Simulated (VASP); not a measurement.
TaAs, 4 atoms in the cell. Symmetry: I4_1md, No. 109, tetragonal system. Conventional cell: a = 3.479 Å, b = 3.479 Å, c = 11.920 Å, α = 90.00°, β = 90.00°, γ = 90.00°. Ta (site symmetry 2mm) has 6 As at 2.64 to 2.65 Å and 8 Ta at 3.45 to 3.48 Å within 3.5 Å. As (site symmetry 2mm) has 6 Ta at 2.64 to 2.65 Å and 8 As at 3.45 to 3.48 Å within 3.5 Å. 

| Quantity | Value |
| --- | --- |
| Program | VASP 6.6.1 |
| Task | single point |
| Functional | r2SCAN |
| Potentials or basis | VASP PAW PBE potentials, release 64 (Ta_pv, As) |
| Cutoff | 520 eV |
| k mesh | 16 × 16 × 16 |
| Occupations | gaussian, width 0.05 eV |
| Spin | no spin polarisation |
| Dipole correction | no |
| Further INCAR settings | ALGO = Normal; EDIFF = 1e-07; NBANDS = 24 |

Potentials or basis: VASP PAW PBE potentials, release 64 (Ta_pv, As).

Command:

```bash
$ cat potpaw_PBE.64/Ta_pv/POTCAR potpaw_PBE.64/As/POTCAR > POTCAR
$ cp INCAR.step1 INCAR
$ mpirun -np 1 vasp_std > vasp.out
$ cp INCAR.step2 INCAR
$ mpirun -np 1 vasp_std > vasp.out
```

Hardware: 1 thread of Oxide Virtual Turin-like Processor, with other jobs on the host.

Problem. How long does it take, and how much memory?

Solution. It took 2.2 h on 1 thread of Oxide Virtual Turin-like Processor (shared host), peak memory 0.73 GiB. Counts: k points 349.
